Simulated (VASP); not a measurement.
# Si (a cell with a defect) in VASP: further runs

Runs on Si (a cell with a defect). Level: LDA. Tasks: single point.

Everything below comes from runs of VASP 6.6.1. Logs are shortened: lines on timing, memory, paths and dates and some standing lists are left out, and cuts for length are marked.

## 1. The cell of the first run

The cell holds a defect, 17 atoms: a = 7.679 Å, b = 7.679 Å, c = 7.679 Å, α = 60.00°, β = 60.00°, γ = 60.00°.

## 2. Single point, LDA

Contents of INCAR:

```
SYSTEM = Si
PREC = Accurate
ENCUT = 400
EDIFF = 1E-6
ISMEAR = -1
SIGMA = 0.02
LREAL = .FALSE.
LASPH = .TRUE.
NELM = 120
ALGO = Normal
ISIF = 2
LWAVE = .FALSE.
LCHARG = .TRUE.
LELF = .TRUE.
LVHAR = .TRUE.
NBANDS = 48
GGA_COMPAT = .FALSE.
```

Contents of KPOINTS:

```
Automatic mesh
0
G
  2 2 2
  0 0 0
```

Contents of POSCAR:

```
Si
1.0
    0.0000000000      5.4300000000      5.4300000000
    5.4300000000      0.0000000000      5.4300000000
    5.4300000000      5.4300000000      0.0000000000
Si
17
Direct
   -0.0017219153     -0.0056261510      0.0093093923
    0.0939318600      0.1336740331      0.1467863720
    0.0149723757     -0.0289318600      0.5111418048
    0.1383057090      0.1062430939      0.6447882136
    0.0399631676      0.5041252302      0.0148618785
    0.1714272560      0.6268416206      0.1414456722
   -0.0275874770      0.4847882136      0.5177163904
    0.1091068140      0.5911878453      0.6516482505
    0.4879834254     -0.0027348066      0.0005432781
    0.6157090239      0.0945303867      0.1430018416
    0.5043922652     -0.0312983425      0.5137661142
    0.6448618785      0.0968324125      0.6018047882
    0.5357826888      0.4419889503      0.0641804788
    0.6815469613      0.6886740331      0.2177348066
    0.4966022099      0.4634162063      0.5180939227
    0.6102394107      0.5847882136      0.6579926335
    0.7356537753      0.6930202578      0.8610128913
```

Potentials or basis: VASP PAW LDA potentials, release 64 (Si).

Run with:

```
cat potpaw_LDA.64/Si/POTCAR > POTCAR
mpirun -np 1 vasp_std > vasp.out
```

OUTCAR:

```text
SYSTEM = Si
   PREC = Accurate
   ENCUT = 400
   EDIFF = 1E-6
   ISMEAR = -1
   LREAL = .FALSE.
   LASPH = .TRUE.
   NELM = 120
   ISIF = 2

 ion  position               nearest neighbor table
   1  0.998  0.994  0.009-   4 2.29   2 2.34   6 2.34  10 2.41
   2  0.094  0.134  0.147-   3 2.31   1 2.34   5 2.38   9 2.47
   3  0.015  0.971  0.511-   2 2.31  12 2.33   8 2.39   4 2.46  17 3.08
   4  0.138  0.106  0.645-   1 2.29  11 2.30   7 2.39   3 2.46
   5  0.040  0.504  0.015-   8 2.35   2 2.38   6 2.39  14 2.46  17 2.57
   6  0.171  0.627  0.141-  13 2.33   1 2.34   5 2.39   7 2.44
   7  0.972  0.485  0.518-  16 2.28   8 2.37   4 2.39   6 2.44  17 3.05
   8  0.109  0.591  0.652-   5 2.35   7 2.37   3 2.39  17 2.41  15 2.43
   9  0.488  0.997  0.001-  10 2.31  14 2.37   2 2.47  17 2.50  12 2.51
  10  0.616  0.095  0.143-  13 2.23   9 2.31  11 2.33   1 2.41  14 2.69
  11  0.504  0.969  0.514-  12 2.25   4 2.30  10 2.33  16 2.41
  12  0.645  0.097  0.602-  11 2.25  15 2.31   3 2.33   9 2.51  17 2.67
  13  0.536  0.442  0.064-  10 2.23   6 2.33  17 2.46  16 2.58
  14  0.682  0.689  0.218-  15 2.35   9 2.37   5 2.46  17 2.54  10 2.69  16 2.87
  15  0.497  0.463  0.518-  12 2.31  14 2.35  16 2.35   8 2.43
  16  0.610  0.585  0.658-   7 2.28  15 2.35  11 2.41  13 2.58  17 2.77  14 2.87
  17  0.736  0.693  0.861-   8 2.41  13 2.46   9 2.50  14 2.54   5 2.57  12 2.67  16 2.77   7 3.05
                             3 3.08

  LATTYP: Found a face centered cubic cell.
 ALAT       =    10.8600000000

  Lattice vectors:

 A1 = (   0.0000000000,   5.4300000000,   5.4300000000)
 A2 = (   5.4300000000,   0.0000000000,   5.4300000000)
 A3 = (   5.4300000000,   5.4300000000,   0.0000000000)

Analysis of symmetry for initial positions (statically):
=====================================================================
 Subroutine PRICEL returns:
 Original cell was already a primitive cell.

 Routine SETGRP: Setting up the symmetry group for a
 face centered cubic supercell.

 Subroutine GETGRP returns: Found  1 space group operations
 (whereof  1 operations were pure point group operations)
 out of a pool of 48 trial point group operations.

The static configuration has the point symmetry C_1 .

Analysis of symmetry for dynamics (positions and initial velocities):
=====================================================================
 Subroutine PRICEL returns:
 Original cell was already a primitive cell.

 Routine SETGRP: Setting up the symmetry group for a
 face centered cubic supercell.

 Subroutine GETGRP returns: Found  1 space group operations
 (whereof  1 operations were pure point group operations)
 out of a pool of 48 trial point group operations.

The dynamic configuration has the point symmetry C_1 .

 Subroutine INISYM returns: Found  1 space group operations
 (whereof  1 operations are pure point group operations),
 and found     1 'primitive' translations

----------------------------------------------------------------------------------------

                                     Primitive cell

  volume of cell :     320.2060

  direct lattice vectors                    reciprocal lattice vectors
     0.000000000  5.430000000  5.430000000    -0.092081031  0.092081031  0.092081031
     5.430000000  0.000000000  5.430000000     0.092081031 -0.092081031  0.092081031
     5.430000000  5.430000000  0.000000000     0.092081031  0.092081031 -0.092081031

  length of vectors
     7.679179644  7.679179644  7.679179644     0.159489025  0.159489025  0.159489025

  position of ions in fractional coordinates (direct lattice)
     0.998278085  0.994373849  0.009309392
     0.093931860  0.133674033  0.146786372
     0.014972376  0.971068140  0.511141805
     0.138305709  0.106243094  0.644788214
     0.039963168  0.504125230  0.014861878
     0.171427256  0.626841621  0.141445672
[... 9 lines left out ...]
     0.610239411  0.584788214  0.657992634
     0.735653775  0.693020258  0.861012891

  ion indices of the primitive-cell ions
   primitive index   ion index
                 1           1
                 2           2
                 3           3
                 4           4
                 5           5
                 6           6
[... 9 lines left out ...]
                16          16
                17          17

----------------------------------------------------------------------------------------

 KPOINTS: Automatic mesh

Automatic generation of k-mesh.
 Grid dimensions read from file:
 generate k-points for:    2    2    2

 Generating k-lattice:

  Cartesian coordinates                     Fractional coordinates (reciprocal lattice)
    -0.046040516  0.046040516  0.046040516     0.500000000  0.000000000  0.000000000
     0.046040516 -0.046040516  0.046040516     0.000000000  0.500000000  0.000000000
     0.046040516  0.046040516 -0.046040516     0.000000000  0.000000000  0.500000000

  Length of vectors
     0.079744512  0.079744512  0.079744512

[... 37 lines left out ...]
   LREAL  =      F    real-space projection
   EDIFFG = 0.1E-04   stopping-criterion for IOM
   NSW    =      0    number of steps for IOM
   IBRION =     -1    ionic relax: 0-MD 1-quasi-New 2-CG
   NFREE  =      0    steps in history (QN), initial steepest desc. (CG)
   ISIF   =      2    stress and relaxation
   ISYM   =      2    0-nonsym 1-usesym 2-fastsym
   POTIM  = 0.5000    time-step for ionic-motion
   TEBEG  =    0.0;   TEEND  =   0.0 temperature during run
   PSTRESS=    0.0 pullay stress
   NELECT =      68.0000    total number of electrons
   NUPDOWN=      -1.0000    fix difference up-down
   EMIN   =  10.00;   EMAX   =-10.00  energy-range for DOS
   EFERMI =   0.00;   METHOD = LEGACY
   ISMEAR =    -1;   SIGMA  =   0.02  broadening in eV -4-tet -1-fermi 0-gaus
   EFERMI_NEDOS =   21; number of points for ismear=-14 and -15
   IALGO  =     38    algorithm
   IMIX   =      4    mixing-type and parameters
     AMIX     =   0.40;   BMIX     =  1.00
     AMIX_MAG =   1.60;   BMIX_MAG =  1.00
  volume/ion in A,a.u.               =      18.84       127.11
  Fermi-wavevector in a.u.,A,eV,Ry     =   0.976715  1.845724 12.979587  0.953973
  Thomas-Fermi vector in A             =   2.107356
   LORBIT       =      0    0 simple, 1 ext, 2 COOP (PROOUT), +10 PAW based schemes
   GGA     = CA    functional components
   LHFCALC =     F    Hartree Fock is set to
   AEXX    =    0.0000 exact exchange contribution
   IVDW    =     0    specifies the selected vdW correction
   LEPSILON=     F    determine dielectric tensor
   LRPA    =     F    only Hartree local field effects (RPA)
 non-spin polarized calculation
  energy-cutoff  :      400.00
  volume of cell :      320.21
 maximum number of plane-waves:      5817
   NGX = 25   NGY = 25   NGZ = 25

 number of electron      67.9999998 magnetization

 Free energy of the ion-electron system (eV)
  ---------------------------------------------------
  ext. energy  EPLUGINS =         0.00000000
  ---------------------------------------------------
  free energy    TOTEN  =       -96.37843611 eV

  energy without entropy =      -96.37782531  energy(sigma->0) =      -96.37813071

 E-fermi :   6.6517     XC(G=0):  -9.8902

 val. band max:        6.5603992069   @ k =   0.0000   0.5000   0.5000
 cond. band min:       6.7423731334   @ k =   0.0000   0.0000   0.0000
 fundamental gap:      0.1819739265
 Fermi energy:         6.6517333458

 k-point     1 :       0.0000    0.0000    0.0000
  band No.  band energies     occupation
      1      -6.1618      2.00000
      2      -3.8345      2.00000
      3      -3.6480      2.00000
      4      -3.5287      2.00000
      5      -3.3671      2.00000
      6      -2.6181      2.00000
[... 38 lines left out ...]
     45       8.5791      0.00000
     46       8.7711      0.00000

 k-point     2 :       0.5000    0.0000    0.0000
  band No.  band energies     occupation
      1      -5.6959      2.00000
      2      -4.9191      2.00000
      3      -3.6258      2.00000
      4      -3.4593      2.00000
      5      -3.2091      2.00000
      6      -3.1027      2.00000
[... 286 lines left out ...]
 k-point     8 :       0.5000    0.0000    0.5000
  band No.  band energies     occupation
      1      -5.3758      2.00000
      2      -4.9179      2.00000
      3      -4.1553      2.00000
      4      -4.0448      2.00000
      5      -3.6194      2.00000
      6      -3.4664      2.00000
[... 38 lines left out ...]
     45      10.1453      0.00000
     46      10.3410      0.00000
 [bands above 46 left out]

------------------------ aborting loop because EDIFF is reached ----------------------------------------

  FORCE on cell =-STRESS in cart. coord.  units (eV):
  Direction    XX          YY          ZZ          XY          YZ          ZX
  --------------------------------------------------------------------------------------
  -------------------------------------------------------------------------------------
  Total        0.9286770     -2.0669815      0.9651233     -0.2849623      0.4466214      2.0369633
  in kB        4.6467121    -10.3423131      4.8290745     -1.4258324      2.2347070     10.1921147
  external PRESSURE =      -0.2888422 kB  Pullay stress =       0.0000000 kB

 VOLUME and BASIS-vectors are now :
 -----------------------------------------------------------------------------
  energy-cutoff  :      400.00
  volume of cell :      320.21
      direct lattice vectors                 reciprocal lattice vectors
     0.000000000  5.430000000  5.430000000    -0.092081031  0.092081031  0.092081031
     5.430000000  0.000000000  5.430000000     0.092081031 -0.092081031  0.092081031
     5.430000000  5.430000000  0.000000000     0.092081031  0.092081031 -0.092081031

 POSITION                                       TOTAL-FORCE (eV/Angst)
 -----------------------------------------------------------------------------------
      5.45000      5.47120     10.82010         0.489283      0.165693     -0.393020
      1.52290      1.30710      1.23590        -0.584564      0.362830      0.695311
      8.04840      2.85680      5.35420         0.356169      0.689084      0.180286
      4.07810      4.25220      1.32790        -0.244907     -1.426653     -0.345184
      2.81810      0.29770      2.95440         0.222637      0.166273     -0.506330
      4.17180      1.69890      4.33460         0.083732     -0.145047     -0.898048
[... 9 lines left out ...]
      6.74830      6.88650      6.48900         0.877655      0.038053     -0.515888
      8.43840      8.66990      7.75770         0.377005     -0.182847     -1.497454
 -----------------------------------------------------------------------------------
    total drift:                                0.000016     -0.000143      0.000082

  FREE ENERGIE OF THE ION-ELECTRON SYSTEM (eV)
  ---------------------------------------------------
  free  energy   TOTEN  =       -96.3784361072 eV

  energy  without entropy=      -96.3778253081  energy(sigma->0) =      -96.37813071
```

Wall time 1.8 min (1 thread of Intel Xeon (Emerald Rapids), shared host); peak memory 0.27 GiB.

What came out:

| Item | Value |
| --- | --- |
| Free energy | -96.3784 eV |
| Pressure | 0.0 GPa |
| Largest force | 2.273 eV/Å |
| Band gap on the k mesh | zero (bands 34 and 35 overlap by 0.34 eV) |

Forces in eV/Å, atoms in the order of the input:
```
Si   0.489  0.166 -0.393
Si  -0.585  0.363  0.695
Si   0.356  0.689  0.180
Si  -0.245 -1.427 -0.345
Si   0.223  0.166 -0.506
Si   0.084 -0.145 -0.898
Si  -0.885  0.660  0.862
Si  -0.433 -0.069  1.213
Si   0.116 -1.029 -0.020
Si  -1.083  0.889  0.084
Si  -0.816  0.010 -0.753
Si   0.971  1.022  0.302
Si   0.692 -1.080  1.877
Si  -0.316  0.380 -0.350
Si   0.178 -0.450  0.065
Si   0.878  0.038 -0.516
Si   0.377 -0.183 -1.497
```

Stress tensor (GPa, compression positive):
```
 0.46 -0.14  1.02
-0.14 -1.03  0.22
 1.02  0.22  0.48
```

Caveat: the k points lie up to 0.50 Å⁻¹ apart.

## 3. Single point, LDA

Contents of INCAR:

```
SYSTEM = Si
  PREC = Accurate
  ENCUT = 400
  EDIFF = 1E-6
  ISMEAR = -1
  SIGMA = 0.02
  LREAL = .False.
  LASPH = .True.
  NELM = 120
  ALGO = Normal
  ISIF = 2
  LWAVE = .False.
  LCHARG = .False.
  GGA = CA
  NBANDS = 48
  GGA_COMPAT = .False.
```

Contents of KPOINTS:

```
regular mesh
0
Gamma
  2 2 2
  0 0 0
```

Contents of POSCAR:

```
Si
1.0
    0.0000000000      5.4300000000      5.4300000000
    5.4300000000      0.0000000000      5.4300000000
    5.4300000000      5.4300000000      0.0000000000
Si
17
Direct
    0.0327900552     -0.0443738490      0.0159208103
    0.1604235727      0.0899631676      0.1282872928
   -0.0091252302      0.0314456722      0.4850552486
    0.1527716390      0.1108379374      0.6413535912
    0.0737016575      0.4587476980      0.0132044199
    0.2094751381      0.5754051565      0.1237108656
    0.0158747698      0.4908103131      0.5182320442
    0.0929926335      0.6559760589      0.6465653775
    0.5234346225      0.0154788214     -0.0215561694
    0.6669613260      0.1141620626      0.1297053407
    0.5152578269     -0.0155893186      0.5055709024
    0.6112154696      0.1464456722      0.5962799263
    0.5645948435      0.4639318600      0.0208563536
    0.6739779006      0.6432044199      0.1673112339
    0.4554235727      0.5037292818      0.5088305709
    0.6454143646      0.6190976059      0.5731491713
    0.6970349908      0.7501104972      0.8168692449
```

Potentials or basis: VASP PAW LDA potentials, release 64 (Si).

Run with:

```
cat potpaw_LDA.64/Si/POTCAR > POTCAR
mpirun -np 1 vasp_std > vasp.out
```

Wall time 2.2 min (1 thread of Intel Xeon 8481C, shared host); peak memory 0.27 GiB.

Results (log left out):

| Property | Result |
| --- | --- |
| Free energy | -95.8609 eV |
| Pressure | 1.1 GPa |
| Largest force | 2.047 eV/Å |
| Band gap on the k mesh | zero (bands 34 and 35 overlap by 0.55 eV) |

Forces on the atoms (eV/Å):
```
Si  -0.535  0.485  0.468
Si   0.000 -0.560  0.233
Si   0.635  1.232  0.076
Si   0.289 -1.427 -0.802
Si   0.284 -1.131 -0.523
Si   1.866 -0.288 -0.791
Si  -0.937 -0.399  0.238
Si   0.245 -0.260 -0.509
Si   0.839  0.556  0.459
Si  -1.165  0.179 -1.463
Si  -1.209 -0.638 -0.460
Si   0.475  1.395  1.102
Si   0.467 -0.696  1.743
Si  -0.206  1.174 -0.244
Si   0.018  0.036  1.122
Si  -0.031  0.650 -0.258
Si  -1.034 -0.307 -0.391
```

Stress tensor (GPa, compression positive):
```
 1.63 -1.22  0.71
-1.22 -0.44 -0.07
 0.71 -0.07  1.99
```

Levels at points of the mesh, in eV from the Fermi level:
```tsv
k point	band 31	band 32	band 33	band 34	band 35	band 36	band 37	band 38
(0.00, 0.00, 0.00)	-0.89	-0.72	-0.64	-0.52	-0.34	0.16	0.30	0.34
(0.50, 0.00, 0.00)	-1.08	-0.91	-0.64	-0.37	-0.12	0.69	0.95	1.19
(0.00, 0.50, 0.00)	-1.19	-0.83	-0.56	-0.42	0.26	0.52	0.86	1.08
(0.00, 0.00, 0.50)	-1.34	-1.10	-0.92	-0.29	0.25	0.49	0.68	1.00
(0.50, 0.50, 0.50)	-1.31	-0.92	-0.79	-0.08	0.15	0.66	0.90	0.96
(0.50, 0.50, 0.00)	-1.60	-1.38	-0.92	0.07	0.38	1.10	1.25	1.50
(0.00, 0.50, 0.50)	-1.56	-1.46	-0.73	0.21	0.41	0.96	1.27	1.56
(0.50, 0.00, 0.50)	-1.69	-1.34	-0.66	-0.08	0.39	1.17	1.25	1.62
```

Caveat: the k points lie up to 0.50 Å⁻¹ apart, too coarse for converged energies and pressures of a metal.

## 4. Single point, LDA

Contents of INCAR:

```
PREC     = Accurate       # precision mode
ENCUT    = 400            # plane-wave cutoff, eV
EDIFF    = 1E-6           # SCF threshold, eV
ISMEAR   = -1             # smearing method
SIGMA    = 0.02           # smearing width, eV
LREAL    = F              # projectors in reciprocal space
LASPH    = T              # aspherical terms in the spheres
NELM     = 120            # most SCF steps
ALGO     = Normal         # electronic algorithm
ISIF     = 2              # what is computed and relaxed
LWAVE    = F              # write WAVECAR
LCHARG   = F              # write CHGCAR
GGA      = CA             # functional
NBANDS   = 48             # bands
GGA_COMPAT= F
```

Contents of KPOINTS:

```
regular mesh
0
Gamma
  2 2 2
```

Contents of POSCAR:

```
Si
1.0
    0.0000000000      5.4300000000      5.4300000000
    5.4300000000      0.0000000000      5.4300000000
    5.4300000000      5.4300000000      0.0000000000
Si
17
Direct
   -0.0224953959     -0.0324401473      0.0350736648
    0.1162246777      0.0825414365      0.1565745856
   -0.0306077348     -0.0130570902      0.5289318600
    0.0872375691      0.0839410681      0.6816022099
    0.0232688766      0.4627716390      0.0166390424
    0.0900368324      0.5994290976      0.1884714549
   -0.0383793738      0.4549355433      0.5498895028
    0.0856998158      0.6059392265      0.6638766114
    0.4888305709      0.0008931860     -0.0004696133
    0.6068968692      0.0719797422      0.2029005525
    0.4754511971     -0.0441252302      0.5816022099
    0.5932780847      0.1470165746      0.6362983425
    0.4561878453      0.4548802947      0.0782504604
    0.7238766114      0.6472099448      0.2657366483
    0.4552854512      0.5166298343      0.4873112339
    0.5855801105      0.5719889503      0.6857458564
    0.6844751381      0.6628176796      0.9240331492
```

Run with:

```
cat potpaw_LDA.64/Si/POTCAR > POTCAR
mpirun -np 1 vasp_std > vasp.out
```

Wall time 2.3 min (1 thread of Intel Xeon 8481C, shared host); peak memory 0.27 GiB.

It converged, with:

```yaml
Free_energy: -96.4423 eV
Pressure: 0.2 GPa
Largest_force: 1.806 eV/Å
Band_gap_on_the_k_mesh: zero (bands 34 and 35 overlap by 0.31 eV)
```

Forces on the atoms (eV/Å):
```
Si   1.332  0.722 -0.484
Si   0.061 -0.240  0.459
Si  -0.218  0.086 -0.525
Si  -1.155 -0.129  1.383
Si   0.238  0.637 -0.816
Si  -0.684 -0.124  0.628
Si   1.079  0.664  0.111
Si  -0.486 -1.480  0.349
Si   0.589  1.398 -0.457
Si  -0.353 -0.724 -0.154
Si  -0.507 -0.544 -0.461
Si  -0.446 -0.006  0.367
Si  -0.768  0.503  1.039
Si   0.137 -1.228  0.166
Si   0.131  0.414 -0.644
Si   0.552 -0.263 -0.371
Si   0.498  0.313 -0.589
```

Stress tensor (GPa, compression positive):
```
-0.60  0.62 -2.43
 0.62 -0.69 -0.67
-2.43 -0.67  1.76
```

Levels at points of the mesh, in eV from the Fermi level:
| k point | band 32 | band 33 | band 34 | band 35 | band 36 | band 37 |
| --- | --- | --- | --- | --- | --- | --- |
| (0.00, 0.00, 0.00) | -0.90 | -0.70 | -0.50 | -0.09 | 0.15 | 0.37 |
| (0.50, 0.00, 0.00) | -1.06 | -0.67 | -0.46 | 0.30 | 0.33 | 0.84 |
| (0.00, 0.50, 0.00) | -1.06 | -0.73 | -0.40 | 0.09 | 0.74 | 0.88 |
| (0.00, 0.00, 0.50) | -0.99 | -0.96 | -0.38 | 0.41 | 0.48 | 0.71 |
| (0.50, 0.50, 0.50) | -1.06 | -0.76 | -0.54 | 0.17 | 0.61 | 0.74 |
| (0.50, 0.50, 0.00) | -1.25 | -1.18 | 0.22 | 0.28 | 1.02 | 1.14 |
| (0.00, 0.50, 0.50) | -1.29 | -0.38 | -0.34 | 0.43 | 1.00 | 1.08 |
| (0.50, 0.00, 0.50) | -1.24 | -0.53 | -0.43 | 0.52 | 0.98 | 1.14 |

Caveat: the k points lie up to 0.50 Å⁻¹ apart.

## 5. The runs side by side

| cell | gap on the mesh (eV) | pressure (GPa) | largest force (eV/Å) |
| --- | --- | --- | --- |
| as given, atomic positions A | none | 0.0 | 2.27 |
| as given, atomic positions B | none | 1.1 | 2.05 |
| as given, atomic positions C | none | 0.2 | 1.81 |

Alike in all rows: task single point; level LDA; potentials or basis VASP PAW LDA potentials, release 64 (Si); no spin polarisation; k mesh 2 × 2 × 2; cutoff (eV) 400; smearing fermi-dirac 0.02 eV.

Caveats: all runs use coarse meshes.

Absolute energies hang on the potentials; compare differences alone.

The gap in the log of VASP goes by the Fermi energy; the results here count the filled bands.